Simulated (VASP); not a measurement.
# Gd (Im-3m) in VASP: a series of runs, part 2 of 2

VASP 6.6.1. Earlier steps stand in the parts before.

## Step 3: Single point, PBE, collinear spin, ferromagnetic start

This run uses another cell than the first one, of 29.81 Å³/atom.

INCAR reads:

```
SYSTEM = Gd
ALGO = Normal
EDIFF = 1E-7
ENCUT = 520
GGA = PE
ISIF = 2
ISMEAR = -1
ISPIN = 2
LASPH = .TRUE.
LCHARG = .FALSE.
LMAXMIX = 6
LORBIT = 11
LREAL = .FALSE.
LWAVE = .FALSE.
MAGMOM = 7
NBANDS = 19
NELM = 150
PREC = Accurate
SIGMA = 0.1
```

KPOINTS reads:

```
k-points
0
G
  14 14 14
  0 0 0
```

POSCAR reads:

```
Gd
1.0
   -1.9532748727      1.9532748727      1.9532748727
    1.9532748727     -1.9532748727      1.9532748727
    1.9532748727      1.9532748727     -1.9532748727
Gd
1
Direct
    0.0000000000      0.0000000000      0.0000000000
```

Potentials or basis: VASP PAW PBE potentials, release 64 (Gd).

Launch:

```sh
$ cat potpaw_PBE.64/Gd/POTCAR > POTCAR
$ mpirun -np 1 vasp_std > vasp.out
```

OUTCAR:

```text
SYSTEM = Gd
   EDIFF = 1E-7
   ENCUT = 520
   GGA = PE
   ISIF = 2
   ISMEAR = -1
   ISPIN = 2
   LASPH = .TRUE.
   LORBIT = 11
   LREAL = .FALSE.
   NELM = 150
   PREC = Accurate

 ion  position               nearest neighbor table
   1  0.000  0.000  0.000-

  LATTYP: Found a body centered cubic cell.
 ALAT       =     3.9065497454

  Lattice vectors:

 A1 = (  -1.9532748727,   1.9532748727,   1.9532748727)
 A2 = (   1.9532748727,  -1.9532748727,   1.9532748727)
 A3 = (   1.9532748727,   1.9532748727,  -1.9532748727)

Analysis of symmetry for initial positions (statically):
[... 1262 lines left out ...]
  Total        0.8167448      0.8167448      0.8167448      0.0000000     -0.0000000      0.0000000
  in kB       43.8982151     43.8982151     43.8982151      0.0000000     -0.0000000      0.0000000
  external PRESSURE =      43.8982151 kB  Pullay stress =       0.0000000 kB

 VOLUME and BASIS-vectors are now :
 -----------------------------------------------------------------------------
  energy-cutoff  :      520.00
  volume of cell :       29.81
      direct lattice vectors                 reciprocal lattice vectors
    -1.953274873  1.953274873  1.953274873     0.000000000  0.255980357  0.255980357
     1.953274873 -1.953274873  1.953274873     0.255980357  0.000000000  0.255980357
     1.953274873  1.953274873 -1.953274873     0.255980357  0.255980357  0.000000000

 POSITION                                       TOTAL-FORCE (eV/Angst)
 -----------------------------------------------------------------------------------
      0.00000      0.00000      0.00000         0.000000     -0.000000     -0.000000
 -----------------------------------------------------------------------------------
    total drift:                                0.000000     -0.000000      0.000000

  FREE ENERGIE OF THE ION-ELECTRON SYSTEM (eV)
  ---------------------------------------------------
  free  energy   TOTEN  =       -11.6001152012 eV

  energy  without entropy=      -11.5372787189  energy(sigma->0) =      -11.56869696

 total charge

# of ion       s       p       d       f       tot
--------------------------------------------------
    1        2.078   5.554   0.645   6.981  15.258

 magnetization (x)

# of ion       s       p       d       f       tot
--------------------------------------------------
    1        0.003  -0.057   0.242   6.808   6.996
```

OSZICAR:

```text
N       E                     dE             d eps       ncg     rms          rms(c)
DAV:   1     0.943350452386E+02    0.94335E+02   -0.63953E+03 10136   0.489E+03
DAV:   2     0.425815510033E+01   -0.90077E+02   -0.79157E+02 10045   0.332E+02
[... 26 lines left out ...]
DAV:  29    -0.116001376118E+02   -0.34146E-04   -0.37244E-05 11101   0.135E-01    0.170E+00
DAV:  30    -0.116001329137E+02    0.46982E-05   -0.10165E-05 12900   0.546E-02    0.125E+00
DAV:  31    -0.116001199875E+02    0.12926E-04   -0.26021E-05 11257   0.121E-01    0.785E-01
DAV:  32    -0.116001156825E+02    0.43050E-05   -0.16954E-05 13632   0.838E-02    0.359E-01
DAV:  33    -0.116001152817E+02    0.40077E-06   -0.40389E-06 14581   0.366E-02    0.181E-01
DAV:  34    -0.116001151660E+02    0.11565E-06   -0.66494E-07 13807   0.809E-03    0.897E-02
DAV:  35    -0.116001152012E+02   -0.35146E-07   -0.31340E-08  6040   0.267E-03
   1 F= -.11600115E+02 E0= -.11568697E+02  d E =-.628365E-01  mag=     7.5765
```

stdout:

```text
POSCAR found type information on POSCAR Gd
 POSCAR found :  1 types and       1 ions
 scaLAPACK will be used
 LDA part: xc-table for (Slater+PW92), standard interpolation
 POSCAR, INCAR and KPOINTS ok, starting setup
 FFT: planning ... GRIDC
 FFT: planning ... GRID_SOFT
 FFT: planning ... GRID
 WAVECAR not read
 entering main loop
```

It took 5.8 min on 1 thread of AMD EPYC 7R13 (Zen 3), shared host; peak memory 0.23 GiB.

What came out:

| Item | Value |
| --- | --- |
| Free energy | -11.6001 eV |
| Pressure | 4.4 GPa |
| Net moment | 7.58 μB per cell |
| Site moments | Gd +7.00 μB |
| Valence electrons inside the program's atomic spheres | Gd 15.26 |

Caveat: the cell stands under pressure; spin-orbit coupling is left out, which moves the levels of the heavy elements; semilocal functionals describe open f shells poorly, which spoils levels, moments and volumes. The state reached can hang on the start; a lower one may exist.

## Step 4: Single point, PBE, collinear spin, ferromagnetic start

This run uses another cell than the first one, of 29.81 Å³/atom.

INCAR reads:

```
ALGO = Normal
EDIFF = 1E-6
ENCUT = 520
GGA = PE
ISIF = 2
ISMEAR = -1
ISPIN = 2
LASPH = T
LCHARG = T
LELF = T
LMAXMIX = 6
LORBIT = 11
LREAL = F
LVHAR = T
LWAVE = F
MAGMOM = 7
NBANDS = 19
NELM = 150
PREC = Accurate
SIGMA = 0.1
```

KPOINTS reads:

```
k-points
0
Gamma
  14 14 14
```

POSCAR is that of step 3.

Launch:

```sh
$ cat potpaw_PBE.64/Gd/POTCAR > POTCAR
$ mpirun -np 1 vasp_std > vasp.out
```

It took 4 min on 1 thread of AMD EPYC 7R13 (Zen 3), shared host; peak memory 0.23 GiB.

It converged, with:

- Free energy: -11.6001 eV
- Pressure: 3.9 GPa
- Net moment: 7.58 μB per cell
- Site moments: Gd +7.00 μB
- Valence electrons inside the program's atomic spheres: Gd 15.26

Levels at points of the mesh, in eV from the Fermi level:
Spin up:
| k point | band 11 | band 12 | band 13 | band 14 | band 15 | band 16 |
| --- | --- | --- | --- | --- | --- | --- |
| (0.00, 0.00, 0.00) | -4.56 | -4.52 | 1.38 | 1.38 | 1.38 | 3.87 |
| (0.50, 0.00, 0.00) | -4.54 | -2.63 | -0.42 | 1.56 | 3.81 | 4.67 |
| (0.50, 0.50, 0.50) | -4.54 | -2.23 | -2.23 | 6.14 | 6.14 | 6.14 |
Spin down:
| k point | band 3 | band 4 | band 5 | band 6 | band 7 | band 8 |
| --- | --- | --- | --- | --- | --- | --- |
| (0.00, 0.00, 0.00) | -19.61 | -19.61 | -4.30 | 0.52 | 0.52 | 0.52 |
| (0.50, 0.00, 0.00) | -19.97 | -19.63 | -1.71 | 0.53 | 0.60 | 0.69 |
| (0.50, 0.50, 0.50) | -20.39 | -20.39 | -1.46 | -1.46 | 0.60 | 0.69 |

Caveat: the cell stands under pressure; spin-orbit coupling is left out, which moves the levels of the heavy elements; semilocal functionals describe open f shells poorly, which spoils levels, moments and volumes. The state reached can hang on the start; a lower one may exist.
